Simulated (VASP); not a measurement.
# RbIn3 (Pm-3m) in VASP: a series of runs

RbIn3 is run at these levels: r2SCAN; tasks: single point, relaxation of cell and atoms.

All numbers are computed with VASP 6.6.1; they aren't measurements. Logs are shortened: lines on timing, memory, paths and dates and some standing lists are left out, and cuts for length are marked.

### 1 The cell of the first run

It takes space group Pm-3m (No. 221, cubic). The conventional cell has a = 5.048 Å, b = 5.048 Å, c = 5.048 Å, α = 90.00°, β = 90.00°, γ = 90.00°. Rb (site symmetry m-3m) has 12 In at 3.57 Å within 4.7 Å. In (site symmetry 4/mmm) has 4 Rb at 3.57 Å and 8 In at 3.57 Å within 4.7 Å.

### 2 Single point, r2SCAN

File POSCAR:

```
RbIn3
1.0
    5.0484080202      0.0000000000      0.0000000000
    0.0000000000      5.0484080202      0.0000000000
    0.0000000000      0.0000000000      5.0484080202
Rb In
1 3
Direct
    0.0000000000      0.0000000000      0.0000000000
    0.0000000000      0.5000000000      0.5000000000
    0.5000000000      0.0000000000      0.5000000000
    0.5000000000      0.5000000000      0.0000000000
```

File INCAR.step1:

```
  PREC = Accurate
  ENCUT = 520
  ISMEAR = 0
  SIGMA = 0.1
  LREAL = F
  LASPH = T
  NELM = 60
  NBANDS = 32
  GGA = PE
  ALGO = Normal
  EDIFF = 1E-4
  LWAVE = T
  LCHARG = F
```

File INCAR.step2:

```
  PREC = Accurate
  ENCUT = 520
  EDIFF = 1E-7
  ISMEAR = 0
  SIGMA = 0.1
  LREAL = F
  LASPH = T
  NELM = 60
  ALGO = Normal
  ISIF = 2
  LWAVE = F
  LCHARG = F
  METAGGA = R2SCAN
  LMIXTAU = T
  NBANDS = 32
  ISTART = 1
```

File KPOINTS:

```
regular mesh
0
Gamma
  4 4 4
```

Potentials or basis: VASP PAW PBE potentials, release 64 (Rb_sv, In_d).

Started as:

```bash
> cat potpaw_PBE.64/Rb_sv/POTCAR potpaw_PBE.64/In_d/POTCAR > POTCAR
> cp INCAR.step1 INCAR
> mpirun -np 1 vasp_std > vasp.out
> cp INCAR.step2 INCAR
> mpirun -np 1 vasp_std > vasp.out
```

OUTCAR:

```text
PREC = Accurate
   ENCUT = 520
   EDIFF = 1E-7
   ISMEAR = 0
   LREAL = F
   LASPH = T
   NELM = 60
   ISIF = 2
   METAGGA = R2SCAN
   ISTART = 1

 ion  position               nearest neighbor table
   1  0.000  0.000  0.000-   2 3.57   3 3.57   4 3.57   2 3.57   3 3.57   2 3.57   4 3.57   2 3.57
                             3 3.57   4 3.57   3 3.57   4 3.57
   2  0.000  0.500  0.500-   1 3.57   3 3.57   4 3.57   1 3.57   4 3.57   1 3.57   3 3.57   1 3.57
                             3 3.57   4 3.57   4 3.57   3 3.57
   3  0.500  0.000  0.500-   1 3.57   2 3.57   4 3.57   1 3.57   4 3.57   2 3.57   4 3.57   4 3.57
                             1 3.57   2 3.57   1 3.57   2 3.57
   4  0.500  0.500  0.000-   1 3.57   2 3.57   3 3.57   2 3.57   3 3.57   1 3.57   3 3.57   3 3.57
                             1 3.57   2 3.57   2 3.57   1 3.57

  LATTYP: Found a simple cubic cell.
 ALAT       =     5.0484080202

  Lattice vectors:

 A1 = (   5.0484080202,   0.0000000000,   0.0000000000)
 A2 = (   0.0000000000,   5.0484080202,   0.0000000000)
 A3 = (   0.0000000000,   0.0000000000,   5.0484080202)

Analysis of symmetry for initial positions (statically):
=====================================================================
 Subroutine PRICEL returns:
 Original cell was already a primitive cell.

 Routine SETGRP: Setting up the symmetry group for a
 simple cubic supercell.

 Subroutine GETGRP returns: Found 48 space group operations
 (whereof 48 operations were pure point group operations)
 out of a pool of 48 trial point group operations.

The static configuration has the point symmetry O_h .

Analysis of symmetry for dynamics (positions and initial velocities):
=====================================================================
 Subroutine PRICEL returns:
 Original cell was already a primitive cell.

 Routine SETGRP: Setting up the symmetry group for a
 simple cubic supercell.

 Subroutine GETGRP returns: Found 48 space group operations
 (whereof 48 operations were pure point group operations)
 out of a pool of 48 trial point group operations.

The dynamic configuration has the point symmetry O_h .

 Subroutine INISYM returns: Found 48 space group operations
 (whereof 48 operations are pure point group operations),
 and found     1 'primitive' translations

----------------------------------------------------------------------------------------

                                     Primitive cell

  volume of cell :     128.6659

  direct lattice vectors                    reciprocal lattice vectors
     5.048408020  0.000000000  0.000000000     0.198082246  0.000000000  0.000000000
     0.000000000  5.048408020  0.000000000     0.000000000  0.198082246  0.000000000
     0.000000000  0.000000000  5.048408020     0.000000000  0.000000000  0.198082246

  length of vectors
     5.048408020  5.048408020  5.048408020     0.198082246  0.198082246  0.198082246

  position of ions in fractional coordinates (direct lattice)
     0.000000000  0.000000000  0.000000000
     0.000000000  0.500000000  0.500000000
     0.500000000  0.000000000  0.500000000
     0.500000000  0.500000000  0.000000000

  ion indices of the primitive-cell ions
   primitive index   ion index
                 1           1
                 2           2
                 3           3
                 4           4

----------------------------------------------------------------------------------------

 KPOINTS: regular mesh

Automatic generation of k-mesh.
 Grid dimensions read from file:
 generate k-points for:    4    4    4

 Generating k-lattice:

  Cartesian coordinates                     Fractional coordinates (reciprocal lattice)
     0.049520562  0.000000000  0.000000000     0.250000000  0.000000000  0.000000000
     0.000000000  0.049520562  0.000000000     0.000000000  0.250000000  0.000000000
     0.000000000  0.000000000  0.049520562     0.000000000  0.000000000  0.250000000

  Length of vectors
     0.049520562  0.049520562  0.049520562

  Shift w.r.t. Gamma in fractional coordinates (k-lattice)
     0.000000000  0.000000000  0.000000000

 Subroutine IBZKPT returns following result:
 ===========================================

 Found     10 irreducible k-points:

 Following reciprocal coordinates:
            Coordinates               Weight
  0.000000  0.000000  0.000000      1.000000
  0.250000  0.000000  0.000000      6.000000
  0.500000  0.000000  0.000000      3.000000
  0.250000  0.250000  0.000000     12.000000
  0.500000  0.250000  0.000000     12.000000
  0.500000  0.500000  0.000000      3.000000
  0.250000  0.250000  0.250000      8.000000
  0.500000  0.250000  0.250000     12.000000
  0.500000  0.500000  0.250000      6.000000
  0.500000  0.500000  0.500000      1.000000
   k-points           NKPTS =     10   k-points in BZ     NKDIM =     10   number of bands    NBANDS=     32
   number of dos      NEDOS =    301   number of ions     NIONS =      4
   total plane-waves  NPLWV =  64000
   dimension x,y,z NGX =    40 NGY =   40 NGZ =   40
   dimension x,y,z NGXF=    80 NGYF=   80 NGZF=   80
   ions per type =               1   3
   NGX,Y,Z   is equivalent  to a cutoff of  13.17, 13.17, 13.17 a.u.
   NGXF,Y,Z  is equivalent  to a cutoff of  26.34, 26.34, 26.34 a.u.
 SYSTEM =  unknown system
   PREC   = accura    normal or accurate (medium, high low for compatibility)
   ISTART =      1    job   : 0-new  1-cont  2-samecut
   ICHARG =      0    charge: 1-file 2-atom 10-const
   ISPIN  =      1    spin polarized calculation?
   LNONCOLLINEAR =      F non collinear calculations
   LSORBIT =      F    spin-orbit coupling
   LASPH  =      T    aspherical Exc in radial PAW
   ENCUT  =  520.0 eV  38.22 Ry    6.18 a.u.   9.39  9.39  9.39*2*pi/ulx,y,z
   NELM   =     60;   NELMIN=  2; NELMDL=  0     # of ELM steps
   EDIFF  = 0.1E-06   stopping-criterion for ELM
   LREAL  =      F    real-space projection
   EDIFFG = 0.1E-05   stopping-criterion for IOM
   NSW    =      0    number of steps for IOM
   IBRION =     -1    ionic relax: 0-MD 1-quasi-New 2-CG
   NFREE  =      0    steps in history (QN), initial steepest desc. (CG)
   ISIF   =      2    stress and relaxation
   ISYM   =      2    0-nonsym 1-usesym 2-fastsym
   POTIM  = 0.5000    time-step for ionic-motion
   TEBEG  =    0.0;   TEEND  =   0.0 temperature during run
   PSTRESS=    0.0 pullay stress
   NELECT =      48.0000    total number of electrons
   NUPDOWN=      -1.0000    fix difference up-down
   EMIN   =  10.00;   EMAX   =-10.00  energy-range for DOS
   EFERMI =   0.00;   METHOD = LEGACY
   ISMEAR =     0;   SIGMA  =   0.10  broadening in eV -4-tet -1-fermi 0-gaus
   EFERMI_NEDOS =   21; number of points for ismear=-14 and -15
   IALGO  =     38    algorithm
   IMIX   =      4    mixing-type and parameters
     AMIX     =   0.40;   BMIX     =  1.00
     AMIX_MAG =   1.60;   BMIX_MAG =  1.00
  volume/ion in A,a.u.               =      32.17       217.07
  Fermi-wavevector in a.u.,A,eV,Ry     =   1.178512  2.227065 18.897013  1.388891
  Thomas-Fermi vector in A             =   2.314840
   LORBIT       =      0    0 simple, 1 ext, 2 COOP (PROOUT), +10 PAW based schemes
   METAGGA = R2SCAN    functional components
   LHFCALC =     F    Hartree Fock is set to
   AEXX    =    0.0000 exact exchange contribution
   IVDW    =     0    specifies the selected vdW correction
   LEPSILON=     F    determine dielectric tensor
   LRPA    =     F    only Hartree local field effects (RPA)
 non-spin polarized calculation
 Gauss-broadening in eV      SIGMA  =   0.10
  energy-cutoff  :      520.00
  volume of cell :      128.67
 maximum number of plane-waves:      3495
 NGX is ok and might be reduce to    40

 number of electron      48.0000027 magnetization

 Free energy of the ion-electron system (eV)
  ---------------------------------------------------
  ext. energy  EPLUGINS =         0.00000000
  ---------------------------------------------------
  free energy    TOTEN  =       -81.31232918 eV

  energy without entropy =      -81.29694394  energy(sigma->0) =      -81.30463656

 E-fermi :   4.3727     XC(G=0):  -9.7607

 val. band max:        4.2895941025   @ k =   0.5000   0.5000   0.2500
 cond. band min:       4.6759282978   @ k =   0.5000   0.2500   0.0000
 fundamental gap:      0.3863341953
 Fermi energy:         4.3727356360

 k-point     1 :       0.0000    0.0000    0.0000
  band No.  band energies     occupation
      1     -23.6561      2.00000
      2     -10.5503      2.00000
      3     -10.5503      2.00000
      4     -10.5503      2.00000
      5     -10.5092      2.00000
      6     -10.4852      2.00000
[... 24 lines left out ...]
     31       9.9523      0.00000
     32       9.9560      0.00000

 k-point     2 :       0.2500    0.0000    0.0000
  band No.  band energies     occupation
      1     -23.6548      2.00000
      2     -10.5421      2.00000
      3     -10.5150      2.00000
      4     -10.5150      2.00000
      5     -10.4923      2.00000
      6     -10.4781      2.00000
[... 24 lines left out ...]
     31      10.1467      0.00000
     32      10.3098      0.00000

 k-point     3 :       0.5000    0.0000    0.0000
  band No.  band energies     occupation
      1     -23.6535      2.00000
      2     -10.5327      2.00000
      3     -10.4871      2.00000
      4     -10.4653      2.00000
      5     -10.4653      2.00000
      6     -10.4478      2.00000
[... 24 lines left out ...]
     31       9.6995      0.00000
     32      10.4055      0.00000

 k-point     4 :       0.2500    0.2500    0.0000
  band No.  band energies     occupation
      1     -23.6536      2.00000
      2     -10.5196      2.00000
      3     -10.5062      2.00000
      4     -10.4929      2.00000
      5     -10.4692      2.00000
      6     -10.4681      2.00000
[... 164 lines left out ...]
     31      10.4770      0.00000
     32      10.8107      0.00000

 k-point     9 :       0.5000    0.5000    0.2500
  band No.  band energies     occupation
      1     -23.6507      2.00000
      2     -10.5014      2.00000
      3     -10.4799      2.00000
      4     -10.4799      2.00000
      5     -10.4576      2.00000
      6     -10.4533      2.00000
[... 24 lines left out ...]
     31      10.7551      0.00000
     32      11.7171      0.00000

 k-point    10 :       0.5000    0.5000    0.5000
  band No.  band energies     occupation
      1     -23.6499      2.00000
      2     -10.5033      2.00000
      3     -10.4800      2.00000
      4     -10.4800      2.00000
      5     -10.4800      2.00000
      6     -10.4728      2.00000
[... 24 lines left out ...]
     31      11.9809      0.00000
     32      11.9840      0.00000

------------------------ aborting loop because EDIFF is reached ----------------------------------------

  FORCE on cell =-STRESS in cart. coord.  units (eV):
  Direction    XX          YY          ZZ          XY          YZ          ZX
  --------------------------------------------------------------------------------------
  -------------------------------------------------------------------------------------
  Total        0.1570143      0.1570143      0.1570143      0.0000000      0.0000000     -0.0000000
  in kB        1.9551790      1.9551790      1.9551790      0.0000000      0.0000000     -0.0000000
  external PRESSURE =       1.9551790 kB  Pullay stress =       0.0000000 kB

 VOLUME and BASIS-vectors are now :
 -----------------------------------------------------------------------------
  energy-cutoff  :      520.00
  volume of cell :      128.67
      direct lattice vectors                 reciprocal lattice vectors
     5.048408020  0.000000000  0.000000000     0.198082246  0.000000000  0.000000000
     0.000000000  5.048408020  0.000000000     0.000000000  0.198082246  0.000000000
     0.000000000  0.000000000  5.048408020     0.000000000  0.000000000  0.198082246

 POSITION                                       TOTAL-FORCE (eV/Angst)
 -----------------------------------------------------------------------------------
      0.00000      0.00000      0.00000         0.000000      0.000000      0.000000
      0.00000      2.52420      2.52420         0.000000      0.000000      0.000000
      2.52420      0.00000      2.52420         0.000000      0.000000      0.000000
      2.52420      2.52420      0.00000         0.000000      0.000000      0.000000
 -----------------------------------------------------------------------------------
    total drift:                               -0.000000     -0.000000     -0.000000

  FREE ENERGIE OF THE ION-ELECTRON SYSTEM (eV)
  ---------------------------------------------------
  free  energy   TOTEN  =       -81.3123291822 eV

  energy  without entropy=      -81.2969439412  energy(sigma->0) =      -81.30463656
```

Run time: 4.5 min. Hardware: 1 thread of Intel Xeon (Emerald Rapids), shared host; peak memory 0.27 GiB.

Results:

```yaml
Free_energy: -81.3123 eV
Pressure: 0.2 GPa
Band_gap_on_the_k_mesh: zero (bands 24 and 25 overlap by 2.17 eV)
```

Levels at points of the mesh, in eV from the Fermi level:
| k point | band 21 | band 22 | band 23 | band 24 | band 25 | band 26 | band 27 | band 28 |
| --- | --- | --- | --- | --- | --- | --- | --- | --- |
| (0.00, 0.00, 0.00) | -2.56 | -2.56 | -0.57 | -0.57 | -0.57 | 3.74 | 3.74 | 3.74 |
| (0.50, 0.00, 0.00) | -5.56 | -2.04 | -0.14 | -0.14 | 0.92 | 2.07 | 2.07 | 2.80 |
| (0.50, 0.50, 0.00) | -4.60 | -4.60 | -1.83 | 1.33 | 1.33 | 1.45 | 1.96 | 2.85 |
| (0.50, 0.50, 0.50) | -4.43 | -4.43 | -2.52 | -0.83 | -0.83 | -0.83 | 4.53 | 7.51 |

Caveat: the PAW data sets were made with another functional, which shifts forces and pressure a little; spin-orbit coupling is left out, which moves the levels of the heavy elements.

### 3 Relaxation of cell and atoms, r2SCAN

This run uses another cell than the first one, of 27.78 Å³/atom.

File POSCAR:

```
RbIn3
1.0
    4.8076925746      0.0000000000      0.0000000000
    0.0000000000      4.8076925746      0.0000000000
    0.0000000000      0.0000000000      4.8076925746
Rb In
1 3
Direct
    0.0000000000      0.0000000000      0.0000000000
    0.0000000000      0.5000000000      0.5000000000
    0.5000000000      0.0000000000      0.5000000000
    0.5000000000      0.5000000000      0.0000000000
```

File INCAR.step1:

```
PREC     = Accurate       # precision mode
ENCUT    = 600            # plane-wave cutoff, eV
ISMEAR   = 0              # smearing method
SIGMA    = 0.1            # smearing width, eV
LREAL    = False          # projectors in reciprocal space
LASPH    = True           # aspherical terms in the spheres
NELM     = 100            # most SCF steps
GGA      = PE             # functional
ALGO     = Normal         # electronic algorithm
EDIFF    = 1E-4           # SCF threshold, eV
LWAVE    = True           # write WAVECAR
LCHARG   = False          # write CHGCAR
```

File INCAR.step2:

```
PREC     = Accurate       # precision mode
ENCUT    = 600            # plane-wave cutoff, eV
EDIFF    = 1E-7           # SCF threshold, eV
ISMEAR   = 0              # smearing method
SIGMA    = 0.1            # smearing width, eV
LREAL    = False          # projectors in reciprocal space
LASPH    = True           # aspherical terms in the spheres
NELM     = 100            # most SCF steps
ALGO     = Normal         # electronic algorithm
ISIF     = 3              # what is computed and relaxed
LWAVE    = False          # write WAVECAR
LCHARG   = False          # write CHGCAR
METAGGA  = R2SCAN         # meta-GGA
LMIXTAU  = True         
IBRION   = 2              # ionic algorithm
NSW      = 90             # ionic steps
EDIFFG   = -0.04          # ionic threshold
ISTART   = 1
```

File KPOINTS:

```
Automatic mesh
0
Gamma
  4 4 4
```

Potentials or basis: VASP PAW PBE potentials, release 64 (Rb_sv, In_d).

Started as:

```bash
> cat potpaw_PBE.64/Rb_sv/POTCAR potpaw_PBE.64/In_d/POTCAR > POTCAR
> cp INCAR.step1 INCAR
> mpirun -np 1 vasp_std > vasp.out
> cp INCAR.step2 INCAR
> mpirun -np 1 vasp_std > vasp.out
```

It took 11 min on 1 thread of Intel Xeon (Emerald Rapids), shared host; peak memory 0.28 GiB.

The run converged. Its results:

* Free energy: -81.3106 eV
* Relaxed volume: 32.42 Å³/atom
* Relaxed cell: a = 5.061 Å, b = 5.061 Å, c = 5.061 Å, α = 90.00°, β = 90.00°, γ = 90.00°
* Space group after relaxing (to 0.1 Å): Pm-3m (No. 221)
* Energy gained by relaxing: 62.1 meV/atom
* Ionic steps: 3
* Pressure after relaxing: 0.0 GPa
* Band gap on the k mesh: zero (bands 24 and 25 overlap by 2.16 eV)

Step by step:
| step | energy change (eV) | largest force (eV/Å) | pressure (GPa) | volume (Å³) |
| --- | --- | --- | --- | --- |
| 1 | 0.0000 | 0.0000 | 4.80 | 111.12 |
| 2 | -0.2359 | 0.0000 | 0.89 | 125.06 |
| 3 | -0.2485 | 0.0000 | 0.03 | 129.67 |

Final structure:
```
Rb In
1.0
     5.06150    0.00000    0.00000
     0.00000    5.06150    0.00000
     0.00000    0.00000    5.06150
Rb In
1 3
Direct
  0.00000 0.00000 0.00000
  0.00000 0.50000 0.50000
  0.50000 0.00000 0.50000
  0.50000 0.50000 0.00000
```

Levels at points of the mesh, in eV from the Fermi level:
```csv
k point,band 22,band 23,band 24,band 25,band 26,band 27
"(0.00, 0.00, 0.00)",-2.58,-0.56,-0.56,-0.56,3.72,3.72
"(0.50, 0.00, 0.00)",-2.06,-0.13,-0.13,0.93,2.06,2.06
"(0.50, 0.50, 0.00)",-4.60,-1.81,1.34,1.34,1.44,1.95
"(0.50, 0.50, 0.50)",-4.42,-2.49,-0.83,-0.83,-0.83,4.50
```

Caveat: the volume moved by over 15 % at a fixed basis, so the end points are rough; the PAW data sets were made with another functional, which shifts forces and pressure a little; spin-orbit coupling is left out, which moves the levels of the heavy elements.

The gap in the log of VASP goes by the Fermi energy; the results here count the filled bands.